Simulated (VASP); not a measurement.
# GaN (P6_3mc) in VASP: a series of runs

Runs on GaN. Level: PBEsol. Tasks: single point, relaxation of the atoms.

Everything below comes from runs of VASP 6.6.1. Logs are shortened: lines on timing, memory, paths and dates and some standing lists are left out, and cuts for length are marked.

### Step 1. The cell of the first run

It takes space group P6_3mc (No. 186, hexagonal). Conventional cell: a = 3.151 Å, b = 3.151 Å, c = 5.134 Å, α = 90.00°, β = 90.00°, γ = 120.00°. Ga (site symmetry 3m) has 4 N at 1.93 Å within 2.6 Å. Within 2.6 Å of N (site symmetry 3m) lie 4 Ga at 1.93 Å.

### Step 2. Single point, PBEsol (strained cell)

INCAR

```
SYSTEM = GaN
PREC     = Accurate       ! precision mode
ENCUT    = 600            ! plane-wave cutoff, eV
EDIFF    = 1E-6           ! SCF threshold, eV
ISMEAR   = 0              ! smearing method
SIGMA    = 0.02           ! smearing width, eV
LREAL    = .False.        ! projectors in reciprocal space
LASPH    = .True.         ! aspherical terms in the spheres
NELM     = 120            ! most SCF steps
ALGO     = Normal         ! electronic algorithm
ISIF     = 2              ! what is computed and relaxed
LWAVE    = .False.        ! write WAVECAR
LCHARG   = .False.        ! write CHGCAR
GGA      = PS             ! functional
NBANDS   = 26             ! bands
GGA_COMPAT= .False.
```

KPOINTS

```
regular mesh
0
Gamma
  9 9 6
  0 0 0
```

POSCAR

```
GaN
1.0
    3.1509951325      0.0000000000      0.0000000000
   -1.5754975663      2.7288418320      0.0000000000
    0.0000000000      0.0000000000      5.1337486087
Ga N
2 2
Direct
    0.3333333333      0.6666666667      0.0002379684
    0.6666666667      0.3333333333      0.5002379684
    0.3333333333      0.6666666667      0.3767620316
    0.6666666667      0.3333333333      0.8767620316
```

Potentials or basis: VASP PAW PBE potentials, release 64 (Ga_d, N).

On the command line:

```bash
> cat potpaw_PBE.64/Ga_d/POTCAR potpaw_PBE.64/N/POTCAR > POTCAR
> mpirun -np 1 vasp_std > vasp.out
```

OUTCAR:

```text
SYSTEM = GaN
   PREC = Accurate
   ENCUT = 600
   EDIFF = 1E-6
   ISMEAR = 0
   LREAL = .False.
   LASPH = .True.
   NELM = 120
   ISIF = 2
   GGA = PS

 ion  position               nearest neighbor table
   1  0.333  0.667  0.000-   4 1.93   4 1.93   4 1.93   3 1.93
   2  0.667  0.333  0.500-   3 1.93   3 1.93   3 1.93   4 1.93
   3  0.333  0.667  0.377-   2 1.93   2 1.93   2 1.93   1 1.93
   4  0.667  0.333  0.877-   1 1.93   1 1.93   1 1.93   2 1.93

  LATTYP: Found a hexagonal cell.
 ALAT       =     3.1509951325
 C/A-ratio  =     1.6292467595

  Lattice vectors:

 A1 = (   3.1509951325,   0.0000000000,   0.0000000000)
 A2 = (  -1.5754975663,   2.7288418320,   0.0000000000)
 A3 = (   0.0000000000,   0.0000000000,   5.1337486087)

Analysis of symmetry for initial positions (statically):
=====================================================================
 Subroutine PRICEL returns:
 Original cell was already a primitive cell.

 Routine SETGRP: Setting up the symmetry group for a
 hexagonal supercell.

 Subroutine GETGRP returns: Found 12 space group operations
 (whereof  6 operations were pure point group operations)
 out of a pool of 24 trial point group operations.

The static configuration has the point symmetry C_3v.
 The point group associated with its full space group is C_6v.

Analysis of symmetry for dynamics (positions and initial velocities):
=====================================================================
 Subroutine PRICEL returns:
 Original cell was already a primitive cell.

 Routine SETGRP: Setting up the symmetry group for a
 hexagonal supercell.

 Subroutine GETGRP returns: Found 12 space group operations
 (whereof  6 operations were pure point group operations)
 out of a pool of 24 trial point group operations.

The dynamic configuration has the point symmetry C_3v.
 The point group associated with its full space group is C_6v.

 Subroutine INISYM returns: Found 12 space group operations
 (whereof  6 operations are pure point group operations),
 and found     1 'primitive' translations

----------------------------------------------------------------------------------------

                                     Primitive cell

  volume of cell :      44.1429

  direct lattice vectors                    reciprocal lattice vectors
     3.150995132  0.000000000  0.000000000     0.317360059  0.183227915  0.000000000
    -1.575497566  2.728841832  0.000000000     0.000000000  0.366455831  0.000000000
     0.000000000  0.000000000  5.133748609     0.000000000  0.000000000  0.194789437

  length of vectors
     3.150995132  3.150995133  5.133748609     0.366455831  0.366455831  0.194789437

  position of ions in fractional coordinates (direct lattice)
     0.333333333  0.666666667  0.000237968
     0.666666667  0.333333333  0.500237968
     0.333333333  0.666666667  0.376762032
     0.666666667  0.333333333  0.876762032

  ion indices of the primitive-cell ions
   primitive index   ion index
                 1           1
                 2           2
                 3           3
                 4           4

----------------------------------------------------------------------------------------

 KPOINTS: regular mesh

Automatic generation of k-mesh.
 Grid dimensions read from file:
 generate k-points for:    9    9    6

 Generating k-lattice:

  Cartesian coordinates                     Fractional coordinates (reciprocal lattice)
     0.035262229  0.020358657  0.000000000     0.111111111 -0.000000000  0.000000000
     0.000000000  0.040717315  0.000000000     0.000000000  0.111111111  0.000000000
     0.000000000  0.000000000  0.032464906     0.000000000  0.000000000  0.166666667

  Length of vectors
     0.040717315  0.040717315  0.032464906

  Shift w.r.t. Gamma in fractional coordinates (k-lattice)
     0.000000000  0.000000000  0.000000000

 Subroutine IBZKPT returns following result:
 ===========================================

 Found     48 irreducible k-points:

 Following reciprocal coordinates:
            Coordinates               Weight
  0.000000  0.000000  0.000000      1.000000
  0.111111  0.000000  0.000000      6.000000
  0.222222  0.000000  0.000000      6.000000
  0.333333  0.000000  0.000000      6.000000
  0.444444  0.000000  0.000000      6.000000
  0.111111  0.111111  0.000000      6.000000
[... 16 lines left out ...]
  0.333333  0.222222  0.166667     24.000000
  0.333333  0.333333  0.166667      4.000000
 [... further k-points ...]
   k-points           NKPTS =     48   k-points in BZ     NKDIM =     48   number of bands    NBANDS=     26
   number of dos      NEDOS =    301   number of ions     NIONS =      4
   total plane-waves  NPLWV =  32928
   dimension x,y,z NGX =    28 NGY =   28 NGZ =   42
   dimension x,y,z NGXF=    56 NGYF=   56 NGZF=   84
   ions per type =               2   2
   NGX,Y,Z   is equivalent  to a cutoff of  14.77, 14.77, 13.60 a.u.
   NGXF,Y,Z  is equivalent  to a cutoff of  29.55, 29.55, 27.20 a.u.
 SYSTEM =  GaN
   PREC   = accura    normal or accurate (medium, high low for compatibility)
   ISTART =      0    job   : 0-new  1-cont  2-samecut
   ICHARG =      2    charge: 1-file 2-atom 10-const
   ISPIN  =      1    spin polarized calculation?
   LNONCOLLINEAR =      F non collinear calculations
   LSORBIT =      F    spin-orbit coupling
   LASPH  =      T    aspherical Exc in radial PAW
   ENCUT  =  600.0 eV  44.10 Ry    6.64 a.u.   6.29  6.29 10.25*2*pi/ulx,y,z
   NELM   =    120;   NELMIN=  2; NELMDL= -5     # of ELM steps
   EDIFF  = 0.1E-05   stopping-criterion for ELM
   LREAL  =      F    real-space projection
   EDIFFG = 0.1E-04   stopping-criterion for IOM
   NSW    =      0    number of steps for IOM
   IBRION =     -1    ionic relax: 0-MD 1-quasi-New 2-CG
   NFREE  =      0    steps in history (QN), initial steepest desc. (CG)
   ISIF   =      2    stress and relaxation
   ISYM   =      2    0-nonsym 1-usesym 2-fastsym
   POTIM  = 0.5000    time-step for ionic-motion
   TEBEG  =    0.0;   TEEND  =   0.0 temperature during run
   PSTRESS=    0.0 pullay stress
   NELECT =      36.0000    total number of electrons
   NUPDOWN=      -1.0000    fix difference up-down
   EMIN   =  10.00;   EMAX   =-10.00  energy-range for DOS
   EFERMI =   0.00;   METHOD = LEGACY
   ISMEAR =     0;   SIGMA  =   0.02  broadening in eV -4-tet -1-fermi 0-gaus
   EFERMI_NEDOS =   21; number of points for ismear=-14 and -15
   IALGO  =     38    algorithm
   IMIX   =      4    mixing-type and parameters
     AMIX     =   0.40;   BMIX     =  1.00
     AMIX_MAG =   1.60;   BMIX_MAG =  1.00
  volume/ion in A,a.u.               =      11.04        74.47
  Fermi-wavevector in a.u.,A,eV,Ry     =   1.529521  2.890376 31.829937  2.339434
  Thomas-Fermi vector in A             =   2.637130
   LORBIT       =      0    0 simple, 1 ext, 2 COOP (PROOUT), +10 PAW based schemes
   GGA     = PS    functional components
   LHFCALC =     F    Hartree Fock is set to
   AEXX    =    0.0000 exact exchange contribution
   IVDW    =     0    specifies the selected vdW correction
   LEPSILON=     F    determine dielectric tensor
   LRPA    =     F    only Hartree local field effects (RPA)
 non-spin polarized calculation
 Gauss-broadening in eV      SIGMA  =   0.02
  energy-cutoff  :      600.00
  volume of cell :       44.14
 maximum number of plane-waves:      1496
 NGX is ok and might be reduce to    28

 number of electron      35.9999989 magnetization

 Free energy of the ion-electron system (eV)
  ---------------------------------------------------
  ext. energy  EPLUGINS =         0.00000000
  ---------------------------------------------------
  free energy    TOTEN  =       -26.24853634 eV

  energy without entropy =      -26.24853634  energy(sigma->0) =      -26.24853634

 E-fermi :   5.6540     XC(G=0): -12.0907

 val. band max:        5.5701831900   @ k =   0.0000   0.0000   0.0000
 cond. band min:       7.6630245915   @ k =   0.0000   0.0000   0.0000
 fundamental gap:      2.0928414015
 Fermi energy:         5.6539644933

 k-point     1 :       0.0000    0.0000    0.0000
  band No.  band energies     occupation
      1     -10.7137      2.00000
      2      -9.6448      2.00000
      3      -7.8662      2.00000
      4      -7.8491      2.00000
      5      -7.8491      2.00000
      6      -7.7802      2.00000
[... 18 lines left out ...]
     25      17.4478      0.00000
     26      17.4478      0.00000

 k-point     2 :       0.1111    0.0000    0.0000
  band No.  band energies     occupation
      1     -10.5826      2.00000
      2      -9.6086      2.00000
      3      -7.8529      2.00000
      4      -7.8298      2.00000
      5      -7.8135      2.00000
      6      -7.7647      2.00000
[... 18 lines left out ...]
     25      16.9759      0.00000
     26      17.7211      0.00000

 k-point     3 :       0.2222    0.0000    0.0000
  band No.  band energies     occupation
      1     -10.2487      2.00000
      2      -9.5315      2.00000
      3      -7.8135      2.00000
      4      -7.7908      2.00000
      5      -7.7332      2.00000
      6      -7.6851      2.00000
[... 18 lines left out ...]
     25      17.1199      0.00000
     26      18.2842      0.00000

 k-point     4 :       0.3333    0.0000    0.0000
  band No.  band energies     occupation
      1      -9.8888      2.00000
      2      -9.4696      2.00000
      3      -7.7929      2.00000
      4      -7.7689      2.00000
      5      -7.6825      2.00000
      6      -7.6096      2.00000
[... 18 lines left out ...]
     25      17.2162      0.00000
     26      18.9756      0.00000
[... 496 lines left out ...]
      1      -9.7063      2.00000
      2      -9.4574      2.00000
      3      -7.8031      2.00000
      4      -7.7323      2.00000
      5      -7.6629      2.00000
      6      -7.6475      2.00000
[... 18 lines left out ...]
     25      16.8492      0.00000
     26      19.4914      0.00000

 k-point    23 :       0.3333    0.2222    0.1667
  band No.  band energies     occupation
      1      -9.5626      2.00000
      2      -9.4489      2.00000
      3      -7.8203      2.00000
      4      -7.7091      2.00000
      5      -7.6483      2.00000
      6      -7.6039      2.00000
[... 18 lines left out ...]
     25      17.8095      0.00000
     26      19.1585      0.00000

 k-point    24 :       0.3333    0.3333    0.1667
  band No.  band energies     occupation
      1      -9.4815      2.00000
      2      -9.4815      2.00000
      3      -7.8341      2.00000
      4      -7.6563      2.00000
      5      -7.6563      2.00000
      6      -7.6010      2.00000
[... 18 lines left out ...]
     25      18.6372      0.00000
     26      18.9919      0.00000

 [... further k-points ...]
[... 5 lines left out ...]
  --------------------------------------------------------------------------------------
  -------------------------------------------------------------------------------------
  Total        1.5378862      1.5378862      1.5601925     -0.0000000      0.0000000     -0.0000000
  in kB       55.8179746     55.8179746     56.6275886     -0.0000000      0.0000000     -0.0000000
  external PRESSURE =      56.0878459 kB  Pullay stress =       0.0000000 kB

 VOLUME and BASIS-vectors are now :
 -----------------------------------------------------------------------------
  energy-cutoff  :      600.00
  volume of cell :       44.14
      direct lattice vectors                 reciprocal lattice vectors
     3.150995132  0.000000000  0.000000000     0.317360059  0.183227915  0.000000000
    -1.575497566  2.728841832  0.000000000     0.000000000  0.366455831  0.000000000
     0.000000000  0.000000000  5.133748609     0.000000000  0.000000000  0.194789437

 POSITION                                       TOTAL-FORCE (eV/Angst)
 -----------------------------------------------------------------------------------
     -0.00000      1.81923      0.00122        -0.000000      0.000000     -0.000291
      1.57550      0.90961      2.56810         0.000000      0.000000     -0.000291
     -0.00000      1.81923      1.93420         0.000000      0.000000      0.000291
      1.57550      0.90961      4.50108         0.000000     -0.000000      0.000291
 -----------------------------------------------------------------------------------
    total drift:                               -0.000000     -0.000000     -0.000015

  FREE ENERGIE OF THE ION-ELECTRON SYSTEM (eV)
  ---------------------------------------------------
  free  energy   TOTEN  =       -26.2485363429 eV

  energy  without entropy=      -26.2485363429  energy(sigma->0) =      -26.24853634
```

Run time: 2.2 min. Hardware: 1 thread of Oxide Virtual Turin-like, shared host; peak memory 0.17 GiB.

What came out:

- Free energy: -26.2485 eV
- Pressure: 5.6 GPa
- Band gap on the k mesh: 2.09 eV

Stress tensor (GPa, compression positive):
```
5.58 0.00 0.00
0.00 5.58 0.00
0.00 0.00 5.66
```

Caveat: the cell differs from its parent crystal (strained cell); the cell stands under pressure; the PAW data sets were made with another functional, which shifts forces and pressure a little.

### Step 3. Relaxation of the atoms, PBEsol (strained cell)

INCAR

```
PREC = Accurate ; ENCUT = 520
EDIFF = 1E-7 ; ISMEAR = 0
SIGMA = 0.02 ; LREAL = False
LASPH = True ; NELM = 120
ALGO = Normal ; ISIF = 2
LWAVE = False ; LCHARG = False
GGA = PS ; IBRION = 2
NSW = 60 ; EDIFFG = -0.002
GGA_COMPAT = False ; NELMIN = 4
```

KPOINTS

```
regular mesh
0
Gamma
  9 9 6
```

POSCAR

```
GaN
1.0
    3.1509951325      0.0000000000      0.0000000000
   -1.5754975663      2.7288418320      0.0000000000
    0.0000000000      0.0000000000      5.1337486087
Ga N
2 2
Direct
    0.3333333333      0.6666666667      0.0001927287
    0.6666666667      0.3333333333      0.5001927287
    0.3333333333      0.6666666667      0.3768072713
    0.6666666667      0.3333333333      0.8768072713
```

Potentials or basis: VASP PAW PBE potentials, release 64 (Ga_d, N).

On the command line:

```bash
> cat potpaw_PBE.64/Ga_d/POTCAR potpaw_PBE.64/N/POTCAR > POTCAR
> mpirun -np 1 vasp_std > vasp.out
```

Run time: 83 s. Hardware: 1 thread of Oxide Virtual Turin-like, shared host; peak memory 0.15 GiB.

It converged, with:

| Property | Result |
| --- | --- |
| Free energy | -26.2449 eV |
| Energy gained by relaxing | 0.0 meV/atom |
| Ionic steps | 2 |
| Pressure after relaxing | 5.8 GPa |
| Band gap on the k mesh | 2.09 eV |

Stress tensor (GPa, compression positive):
```
5.76 0.00 0.00
0.00 5.76 0.00
0.00 0.00 5.85
```

Final structure:
```cif
data_structure
_symmetry_space_group_name_H-M 'P 1'
_symmetry_Int_Tables_number 1
_cell_length_a 3.1510
_cell_length_b 3.1510
_cell_length_c 5.1337
_cell_angle_alpha 90.000
_cell_angle_beta 90.000
_cell_angle_gamma 120.000
_cell_volume 44.14
loop_
_atom_site_label
_atom_site_type_symbol
_atom_site_fract_x
_atom_site_fract_y
_atom_site_fract_z
_atom_site_occupancy
Ga1 Ga 0.33333 0.66667 0.00025 1
Ga2 Ga 0.66667 0.33333 0.50025 1
N1 N 0.33333 0.66667 0.37675 1
N2 N 0.66667 0.33333 0.87675 1
```

Levels at points of the mesh, in eV from the valence-band top:
| k point | band 15 | band 16 | band 17 | band 18 | band 19 | band 20 | band 21 | band 22 |
| --- | --- | --- | --- | --- | --- | --- | --- | --- |
| (0.00, 0.00, 0.00) | -1.09 | -0.05 | 0.00 | 0.00 | 2.09 | 4.41 | 9.29 | 9.99 |
| (0.00, 0.00, 0.50) | -0.56 | -0.56 | -0.56 | -0.56 | 4.41 | 4.41 | 8.54 | 8.54 |

Caveat: the cell differs from its parent crystal (strained cell); the PAW data sets were made with another functional, which shifts forces and pressure a little.
